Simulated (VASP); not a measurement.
# Fe (Fd-3m) in VASP: further runs

Runs on Fe. Level: PBEsol. Tasks: single point.

Program: VASP 6.6.1. These are calculated values, not measurements. Logs are shortened: lines on timing, memory, paths and dates and some standing lists are left out, and cuts for length are marked.

## Step 1: The cell of the first run

It takes space group Fd-3m (No. 227, cubic). The conventional cell has a = 4.807 Å, b = 4.807 Å, c = 4.807 Å, α = 90.00°, β = 90.00°, γ = 90.00°. Within 2.8 Å of Fe (site symmetry -43m) lie 4 Fe at 2.08 Å.

This isn't the form of Fe at room conditions, which is bcc.

## Step 2: Single point, PBEsol (13.88 Å³/atom)

Contents of INCAR:

```
ALGO = Normal ; EDIFF = 1E-6
ENCUT = 600 ; GGA = PS
GGA_COMPAT = False ; ISIF = 2
ISMEAR = -1 ; LASPH = True
LCHARG = True ; LELF = True
LREAL = False ; LVHAR = True
LWAVE = False ; NBANDS = 15
NELM = 120 ; PREC = Accurate
SIGMA = 0.1
```

Contents of KPOINTS:

```
k-points
0
Gamma
  13 13 13
```

Contents of POSCAR:

```
Fe
1.0
    0.0000000000      2.4033847399      2.4033847399
    2.4033847399      0.0000000000      2.4033847399
    2.4033847399      2.4033847399      0.0000000000
Fe
2
Direct
    0.1250000000      0.1250000000      0.1250000000
    0.8750000000      0.8750000000      0.8750000000
```

Potentials or basis: VASP PAW PBE potentials, release 64 (Fe).

Started as:

```console
> cat potpaw_PBE.64/Fe/POTCAR > POTCAR
> mpirun -np 1 vasp_std > vasp.out
```

OUTCAR:

```text
EDIFF = 1E-6
   ENCUT = 600
   GGA = PS
   ISIF = 2
   ISMEAR = -1
   LASPH = True
   LREAL = False
   NELM = 120
   PREC = Accurate

 ion  position               nearest neighbor table
   1  0.125  0.125  0.125-   2 2.08   2 2.08   2 2.08   2 2.08
   2  0.875  0.875  0.875-   1 2.08   1 2.08   1 2.08   1 2.08

  LATTYP: Found a face centered cubic cell.
 ALAT       =     4.8067694798

  Lattice vectors:

 A1 = (   0.0000000000,   2.4033847399,   2.4033847399)
 A2 = (   2.4033847399,   0.0000000000,   2.4033847399)
 A3 = (   2.4033847399,   2.4033847399,   0.0000000000)

Analysis of symmetry for initial positions (statically):
=====================================================================
 Subroutine PRICEL returns:
 Original cell was already a primitive cell.

 Routine SETGRP: Setting up the symmetry group for a
 face centered cubic supercell.

 Subroutine GETGRP returns: Found 48 space group operations
 (whereof 12 operations were pure point group operations)
 out of a pool of 48 trial point group operations.

The static configuration has the point symmetry D_3d.
 The point group associated with its full space group is O_h .

Analysis of symmetry for dynamics (positions and initial velocities):
=====================================================================
 Subroutine PRICEL returns:
 Original cell was already a primitive cell.

 Routine SETGRP: Setting up the symmetry group for a
 face centered cubic supercell.

 Subroutine GETGRP returns: Found 48 space group operations
 (whereof 12 operations were pure point group operations)
 out of a pool of 48 trial point group operations.

The dynamic configuration has the point symmetry D_3d.
 The point group associated with its full space group is O_h .

 Subroutine INISYM returns: Found 48 space group operations
 (whereof 12 operations are pure point group operations),
 and found     1 'primitive' translations

----------------------------------------------------------------------------------------

                                     Primitive cell

  volume of cell :      27.7651

  direct lattice vectors                    reciprocal lattice vectors
     0.000000000  2.403384740  2.403384740    -0.208039933  0.208039933  0.208039933
     2.403384740  0.000000000  2.403384740     0.208039933 -0.208039933  0.208039933
     2.403384740  2.403384740  0.000000000     0.208039933  0.208039933 -0.208039933

[... 91 lines left out ...]
   POTIM  = 0.5000    time-step for ionic-motion
   TEBEG  =    0.0;   TEEND  =   0.0 temperature during run
   PSTRESS=    0.0 pullay stress
   NELECT =      16.0000    total number of electrons
   NUPDOWN=      -1.0000    fix difference up-down
   EMIN   =  10.00;   EMAX   =-10.00  energy-range for DOS
   EFERMI =   0.00;   METHOD = LEGACY
   ISMEAR =    -1;   SIGMA  =   0.10  broadening in eV -4-tet -1-fermi 0-gaus
   EFERMI_NEDOS =   21; number of points for ismear=-14 and -15
   IALGO  =     38    algorithm
   IMIX   =      4    mixing-type and parameters
     AMIX     =   0.40;   BMIX     =  1.00
     AMIX_MAG =   1.60;   BMIX_MAG =  1.00
  volume/ion in A,a.u.               =      13.88        93.68
  Fermi-wavevector in a.u.,A,eV,Ry     =   1.362328  2.574426 25.251546  1.855936
  Thomas-Fermi vector in A             =   2.488827
   LORBIT       =      0    0 simple, 1 ext, 2 COOP (PROOUT), +10 PAW based schemes
   GGA     = PS    functional components
   LHFCALC =     F    Hartree Fock is set to
   AEXX    =    0.0000 exact exchange contribution
   IVDW    =     0    specifies the selected vdW correction
   LEPSILON=     F    determine dielectric tensor
   LRPA    =     F    only Hartree local field effects (RPA)
 non-spin polarized calculation
  energy-cutoff  :      600.00
  volume of cell :       27.77
 maximum number of plane-waves:       946
   NGX = 13   NGY = 13   NGZ = 13

 number of electron      16.0000006 magnetization

 Free energy of the ion-electron system (eV)
  ---------------------------------------------------
  ext. energy  EPLUGINS =         0.00000000
  ---------------------------------------------------
  free energy    TOTEN  =       -15.34933264 eV

  energy without entropy =      -15.26972000  energy(sigma->0) =      -15.30952632

 E-fermi :   3.7845     XC(G=0): -11.9016

 val. band max:        3.7750332523   @ k =   0.3846   0.0000   0.0000
 cond. band min:       3.7891958847   @ k =   0.2308   0.2308   0.0000
 fundamental gap:      0.0141626324
 Fermi energy:         3.7844954648

 k-point     1 :       0.0000    0.0000    0.0000
  band No.  band energies     occupation
      1      -3.1062      2.00000
      2       0.8718      2.00000
      3       0.8718      2.00000
      4       1.2218      2.00000
      5       1.2218      2.00000
      6       1.2218      2.00000
      7       3.3615      1.97131
      8       3.3615      1.97131
      9       3.3615      1.97131
     10       5.0976      0.00000
     11       5.0976      0.00000
     12      18.4580      0.00000
     13      18.4580      0.00000
     14      18.4580      0.00000
[... 401 lines left out ...]
      2       0.3321      2.00000
      3       1.1437      2.00000
      4       1.2467      2.00000
      5       1.4134      2.00000
      6       1.8804      2.00000
      7       2.5064      1.99999
      8       3.8757      0.57316
      9       3.9215      0.40523
     10       4.7421      0.00014
     11       5.1345      0.00000
     12       7.2221      0.00000
     13      12.8508      0.00000
     14      12.9542      0.00000
     15      15.9491      0.00000

 [... further k-points ...]

------------------------ aborting loop because EDIFF is reached ----------------------------------------

  FORCE on cell =-STRESS in cart. coord.  units (eV):
  Direction    XX          YY          ZZ          XY          YZ          ZX
  --------------------------------------------------------------------------------------
  -------------------------------------------------------------------------------------
  Total       -0.3068294     -0.3068294     -0.3068294      0.0000000      0.0000000      0.0000000
  in kB      -17.7054768    -17.7054768    -17.7054768      0.0000000      0.0000000      0.0000000
  external PRESSURE =     -17.7054768 kB  Pullay stress =       0.0000000 kB

 VOLUME and BASIS-vectors are now :
 -----------------------------------------------------------------------------
  energy-cutoff  :      600.00
  volume of cell :       27.77
      direct lattice vectors                 reciprocal lattice vectors
     0.000000000  2.403384740  2.403384740    -0.208039933  0.208039933  0.208039933
     2.403384740  0.000000000  2.403384740     0.208039933 -0.208039933  0.208039933
     2.403384740  2.403384740  0.000000000     0.208039933  0.208039933 -0.208039933

 POSITION                                       TOTAL-FORCE (eV/Angst)
 -----------------------------------------------------------------------------------
      0.60085      0.60085      0.60085         0.000000      0.000000     -0.000000
      4.20592      4.20592      4.20592        -0.000000     -0.000000      0.000000
 -----------------------------------------------------------------------------------
    total drift:                                0.000000     -0.000000     -0.000000

  FREE ENERGIE OF THE ION-ELECTRON SYSTEM (eV)
  ---------------------------------------------------
  free  energy   TOTEN  =       -15.3493326385 eV

  energy  without entropy=      -15.2697199991  energy(sigma->0) =      -15.30952632
```

OSZICAR:

```text
N       E                     dE             d eps       ncg     rms          rms(c)
DAV:   1     0.869002831400E+02    0.86900E+02   -0.77074E+03  2520   0.145E+03
DAV:   2    -0.147325810689E+02   -0.10163E+03   -0.88759E+02  2520   0.247E+02
DAV:   3    -0.171617683411E+02   -0.24292E+01   -0.23269E+01  2926   0.567E+01
DAV:   4    -0.171788569568E+02   -0.17089E-01   -0.17086E-01  2926   0.408E+00
DAV:   5    -0.171791176883E+02   -0.26073E-03   -0.26073E-03  2975   0.498E-01    0.130E+01
DAV:   6    -0.156820453982E+02    0.14971E+01   -0.10319E+01  2961   0.627E+01    0.320E+00
DAV:   7    -0.153777167505E+02    0.30433E+00   -0.11766E+00  3101   0.210E+01    0.146E+00
DAV:   8    -0.153526312042E+02    0.25086E-01   -0.12346E-02  3283   0.178E+00    0.487E-01
DAV:   9    -0.153493379653E+02    0.32932E-02   -0.19974E-03  3219   0.452E-01    0.469E-02
DAV:  10    -0.153493307818E+02    0.71835E-05   -0.49520E-05  3001   0.113E-01    0.148E-02
DAV:  11    -0.153493327608E+02   -0.19790E-05   -0.21692E-06  2775   0.124E-02    0.109E-03
DAV:  12    -0.153493326385E+02    0.12221E-06   -0.51827E-08  1372   0.303E-03
   1 F= -.15349333E+02 E0= -.15309526E+02  d E =-.796126E-01
```

stdout:

```text
POSCAR found type information on POSCAR Fe
 POSCAR found :  1 types and       2 ions
 scaLAPACK will be used
 -----------------------------------------------------------------------------
|                                                                             |
|                                                                             |
|     You enforced a specific xc type in the INCAR file but a different       |
|     I HOPE YOU KNOW WHAT YOU ARE DOING!                                     |
|                                                                             |
 -----------------------------------------------------------------------------

 LDA part: xc-table for (Slater+PW92), standard interpolation
 POSCAR, INCAR and KPOINTS ok, starting setup
 FFT: planning ... GRIDC
 FFT: planning ... GRID_SOFT
 FFT: planning ... GRID
 WAVECAR not read
 entering main loop
```

It took 39 s on 1 thread of Intel Xeon 8481C, shared host; peak memory 0.18 GiB.

What came out:

```yaml
Free_energy: -15.3493 eV
Pressure: -1.8 GPa
Band_gap_on_the_k_mesh: zero (bands 8 and 9 overlap by 0.83 eV)
```

Caveat: the PAW data sets were made with another functional, which shifts forces and pressure a little; the run has no spin polarisation.

## Step 3: Single point, PBEsol (12.77 Å³/atom)

This run uses another cell than the first one, of 12.77 Å³/atom.

Contents of INCAR:

```
ALGO     = Normal         # electronic algorithm
EDIFF    = 1E-6           # SCF threshold, eV
ENCUT    = 600            # plane-wave cutoff, eV
GGA      = PS             # functional
GGA_COMPAT= False        
ISIF     = 2              # what is computed and relaxed
ISMEAR   = -1             # smearing method
LASPH    = True           # aspherical terms in the spheres
LCHARG   = True           # write CHGCAR
LELF     = True           # ELF
LREAL    = False          # projectors in reciprocal space
LVHAR    = True         
LWAVE    = False          # write WAVECAR
NBANDS   = 15             # bands
NELM     = 120            # most SCF steps
PREC     = Accurate       # precision mode
SIGMA    = 0.1            # smearing width, eV
```

KPOINTS is that of step 2.

Contents of POSCAR:

```
Fe
1.0
    0.0000000000      2.3375051431      2.3375051431
    2.3375051431      0.0000000000      2.3375051431
    2.3375051431      2.3375051431      0.0000000000
Fe
2
Direct
    0.1250000000      0.1250000000      0.1250000000
    0.8750000000      0.8750000000      0.8750000000
```

Potentials or basis: VASP PAW PBE potentials, release 64 (Fe).

Started as:

```console
> cat potpaw_PBE.64/Fe/POTCAR > POTCAR
> mpirun -np 1 vasp_std > vasp.out
```

It took 40 s on 1 thread of Intel Xeon (Emerald Rapids), shared host; peak memory 0.18 GiB.

It converged, with:

```
Free energy            : -15.2685 eV
Pressure               : 14.4 GPa
Band gap on the k mesh : zero (bands 8 and 9 overlap by 0.92 eV)
```

Levels at points of the mesh, in eV from the Fermi level:
| k point | band 6 | band 7 | band 8 | band 9 | band 10 | band 11 |
| --- | --- | --- | --- | --- | --- | --- |
| (0.00, 0.00, 0.00) | -2.81 | -0.47 | -0.47 | -0.47 | 1.49 | 1.49 |

Caveat: the cell stands under pressure; the PAW data sets were made with another functional, which shifts forces and pressure a little; the run has no spin polarisation. Spin polarisation is off, so any magnetic state and its effect on volume and gap are missing.

The gap in the log of VASP goes by the Fermi energy; the results here count the filled bands.